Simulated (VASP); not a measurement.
The system is Li2O.

```xyz
3
Lattice="0.0000 2.3269 2.3269 2.3269 0.0000 2.3269 2.3269 2.3269 0.0000" Properties=species:S:1:pos:R:3 pbc="T T T"
O     0.0000    0.0000    0.0000
Li    1.1634    1.1634    1.1634
Li    3.4903    3.4903    3.4903
```

Base run:

| Quantity | Value |
| --- | --- |
| Program | VASP 6.6.1 |
| Functional | BLYP |
| Potentials or basis | VASP PAW PBE potentials, release 64 (O, Li_sv) |
| Cutoff | 750 eV |
| k mesh | 6 × 6 × 6 |
| Occupations | fermi-dirac, width 0.05 eV |
| Spin | no spin polarisation |

Its results: band gap on the k mesh 5.27 eV, indirect (least direct gap 5.45 eV); pressure -0.8 GPa.

The run is repeated on the same cell with these changes: functional from BLYP to revPBE. What comes out?

Band gap on the k mesh 5.04 eV, indirect (least direct gap 5.17 eV); pressure 1.2 GPa.

Caveats: the PAW data sets were made with another functional, which shifts forces and pressure a little.

A k mesh can miss the band edges.

Wall-clock times with 3 atoms in the input: revPBE single point, 10 s; BLYP single point, 16 s. They ran on one MPI rank of Intel Xeon 6975P-C. Launch command: `mpirun -np 1 vasp_std > vasp.out`. This isn't a like-for-like benchmark. The hosts were shared, so the times are rough.
